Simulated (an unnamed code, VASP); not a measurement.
## One calculation of Sn, two programs

```
Sn
1.0
     4.70646    0.00000    0.00000
    -2.35323    4.07592    0.00000
     0.00000    0.00000   24.64630
Sn
6
Direct
  0.00000 0.00000 0.32459
  0.33333 0.66667 0.36357
  0.33333 0.66667 0.48051
  0.66667 0.33333 0.51949
  0.66667 0.33333 0.63643
  0.00000 0.00000 0.67541
```

Alike in both runs: task single point; functional PBE; k mesh 6 × 6 × 1; occupations fermi-dirac, width 0.02 eV; no spin polarisation.

|  | VASP | unnamed code |
| --- | --- | --- |
| version | VASP 6.6.1 | unnamed code |
| potentials or method | VASP PAW PBE potentials, release 64 (Sn_d) | PAW with the unnamed code's default frozen-core files, scalar-relativistic |
| plane-wave cutoff (eV) | 520 | 420 |
| valence electrons in the cell | 84 | 84 |

|  | VASP | unnamed code | unnamed code less VASP |
| --- | --- | --- | --- |
| rms of the force components (eV/Å) | 0.115 | 0.116 | +0.0008 |

Atom by atom the forces differ by 0.002 eV/Å (rms over components).

Time and hardware:

|  | VASP | unnamed code |
| --- | --- | --- |
| wall time | not given | 9.1 s |
| run on | 1 core | 2 threads |
| processor | AMD EPYC 9R45 (Zen 5) | AMD EPYC 7B13 (Zen 3) |
| launch command | `mpirun -np 1 vasp_std > vasp.out` | `dft run input.yaml --threads 2 --pin off --max-ram 4096MiB --backend cpu --events-out ev --progress --plain --runs-dir out` |

Each run was timed once on a shared host, so it is rough. A run may also have computed things that aren't shown. The unnamed code was a development build. These times show the scale of the cost.
